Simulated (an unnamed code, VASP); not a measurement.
Two plane-wave programs on CsH

POSCAR

```
CsH
1.0
    0.0000000000      3.1573738898      3.1573738898
    3.1573738898      0.0000000000      3.1573738898
    3.1573738898      3.1573738898      0.0000000000
Cs H
1 1
Direct
    0.0000000000      0.0000000000      0.0000000000
    0.5000000000      0.5000000000      0.5000000000
```

Contents of INCAR.step1:

```
ALGO = Normal
EDIFF = 1E-4
ENCUT = 520
GGA = PE
ISMEAR = 0
LASPH = True
LCHARG = False
LREAL = False
LWAVE = True
NBANDS = 12
NELM = 100
PREC = Accurate
SIGMA = 0.01
```

Contents of INCAR.step2:

```
ALGO = Normal
EDIFF = 1E-6
ENCUT = 520
ISIF = 2
ISMEAR = 0
ISTART = 1
LASPH = True
LCHARG = True
LELF = True
LMIXTAU = True
LREAL = False
LVHAR = True
LWAVE = False
METAGGA = R2SCAN
NBANDS = 12
NELM = 100
PREC = Accurate
SIGMA = 0.01
```

Contents of KPOINTS:

```
k-points
0
Gamma
  8 8 8
```

Input for the unnamed code:

```yaml
crystal:
  lattice:
    - [0.0, 3.1573738898, 3.1573738898]
    - [3.1573738898, 0.0, 3.1573738898]
    - [3.1573738898, 3.1573738898, 0.0]
  atoms:
    - { symbol: Cs, position: [0.0, 0.0, 0.0] }
    - { symbol: H, position: [0.5, 0.5, 0.5] }
kpoints:
  mp_grid: { grid: [8, 8, 8] }
  band_path:
    path:
      - [0.0, 0.0, 0.0]
      - [0.5, 0.0, 0.5]
      - [0.625, 0.25, 0.625]
      - [0.375, 0.375, 0.75]
      - [0.5, 0.5, 0.5]
      - [0.5, 0.25, 0.75]
      - [0.0, 0.0, 0.5]
    npoints: 1
hamiltonian:
  xc: r2scan
scf:
  occupations: { method: fixed }
  n_extra_bands: 4
output:
  forces: true
  stress: true
  eigenvalues: true
```

Change from the starting cell: hydrostatic strain -1.0%.

Alike in both runs: task single point; functional r2SCAN; k mesh 8 × 8 × 8; no spin polarisation.

```csv
,VASP,unnamed code
version,VASP 6.6.1,unnamed code
potentials or method,"VASP PAW PBE potentials, release 64 (Cs_sv, H)","plane waves, PAW"
plane-wave cutoff (eV),520,500
occupations,"gaussian, width 0.01 eV",fixed
valence electrons in the cell,10,10
```

|  | VASP | unnamed code | unnamed code less VASP |
| --- | --- | --- | --- |
| gap on the k mesh at the Fermi level (eV) | 2.63 | 2.65 | +0.019 |
| pressure (GPa) | 0.4 | 0.3 | -0.04 |

VASP's potentials were made for PBE, not for r2SCAN.

Spin-orbit coupling is off throughout.

How long it took:

- unnamed code: 4.4 s of wall time on 2 threads of an Arm Neoverse N1, started by `dft run input.yaml --threads 2 --pin off --max-ram 2211MiB --backend cpu --events-out ev --progress --plain --runs-dir out`.

Each run was timed once on a shared host, so it is rough. A run may also have computed things that aren't shown. The unnamed code was a development build. These times show the scale of the cost.
